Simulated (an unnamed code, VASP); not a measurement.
**Two plane-wave programs on GaCu3As4**

```
Ga Cu As
1.0
     5.17650    0.00000    0.00000
     0.00000    5.17650    0.00000
     0.00000    0.00000    5.17650
Ga Cu As
1 3 4
Direct
  0.50000 0.50000 0.50000
  0.50000 0.00000 0.00000
  0.00000 0.50000 0.00000
  0.00000 0.00000 0.50000
  0.00000 0.50000 0.50000
  0.50000 0.00000 0.50000
  0.50000 0.50000 0.00000
  0.00000 0.00000 0.00000
```

Alike in both runs: task relaxation of cell and atoms; functional PBE; k mesh 8 × 8 × 8; occupations gaussian, width 0.1 eV; no spin polarisation.

|  | VASP | unnamed code |
| --- | --- | --- |
| version | VASP 6.6.1 | unnamed code |
| potentials or method | VASP PAW PBE potentials, release 64 (Ga_d, Cu, As) | scalar-relativistic, plane waves, PAW |
| plane-wave cutoff (eV) | 600 | 420 |
| valence electrons in the cell | 66 | 130 |

VASP gave:

| Item | Value |
| --- | --- |
| gap on the k mesh at the Fermi level, each at its own relaxed structure (eV) | none |
| relaxed volume (Å³/atom) | 17.10 |
| relaxed length of the cell vector where the two differ most in proportion (Å) | 5.153 |

Question: Which values does the unnamed code return?

Answer: gap on the k mesh at the Fermi level, each at its own relaxed structure (eV): none; relaxed volume (Å³/atom): 17.05; relaxed length of the cell vector where the two differ most in proportion (Å): 5.147.

A gap of «none» marks a metal or a gap that the smearing closes. VASP's potentials hold 66 valence electrons a cell and the unnamed code's 130, so a difference there can come from the potentials and not from the codes.

Cost of the runs:

- unnamed code: 222 s of wall time on 1 thread of an Arm Neoverse N1, started by `dft run input.yaml --threads 1 --pin off --max-ram 2048MiB --backend cpu --events-out ev --progress --plain --runs-dir out`.

Each time is that of a single run on a host shared with other jobs, which can slow it. The unnamed code's time covers its whole relaxation, of 4 steps. The unnamed code was a development build. These times show the scale of the cost.
